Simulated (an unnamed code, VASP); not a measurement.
TiO2: VASP beside the unnamed code

```
CELL_PARAMETERS angstrom
2.88266 0.00000 0.00000
-1.44133 2.49646 0.00000
0.00000 0.00000 5.81910
ATOMIC_POSITIONS crystal
Ti 0.00000 0.00000 0.00000
O 0.33333 0.66667 0.19348
O 0.33333 0.66667 0.80652
```

Alike in both runs: functional PBE; k mesh 6 × 6 × 4; occupations gaussian, width 0.1 eV; collinear spin.

The unnamed code relaxed the structure, and its values are those at the end. VASP's run is a single point on that final structure, the one shown.

```csv
,VASP,unnamed code
version,VASP 6.6.1,unnamed code
potentials or method,"VASP PAW PBE potentials, release 64 (Ti_sv, O_h)","scalar-relativistic, plane waves, PAW"
plane-wave cutoff (eV),1340,420
valence electrons in the cell,24,24
```

The unnamed code gave:

```
gap on the k mesh at the Fermi level (eV) : 1.15
least direct gap on the mesh (eV)         : 1.41
pressure (GPa)                            : 0.1
rms of the force components (eV/Å)        : 0.007
net moment per atom (μB)                  : 0.00
```

Problem. Estimate VASP's values.

Solution. gap on the k mesh at the Fermi level (eV): 1.15; least direct gap on the mesh (eV): 1.40; pressure (GPa): 0.3; rms of the force components (eV/Å): 0.036; net moment per atom (μB): 0.00.

The unnamed code's warnings: seeded moment not kept.

How long it took:

- unnamed code: 138 s of wall time on 1 thread of an Intel Xeon Platinum 8259CL (Skylake/Cascade Lake), started by `dft run input.yaml --threads 1 --pin off --max-ram 2560MiB --backend cpu --events-out ev --progress --plain --runs-dir out`.

Each time is that of a single run on a shared host, so it is rough. The unnamed code's time covers its whole relaxation, of 21 steps. The unnamed code was a development build. These times show the scale of the cost.
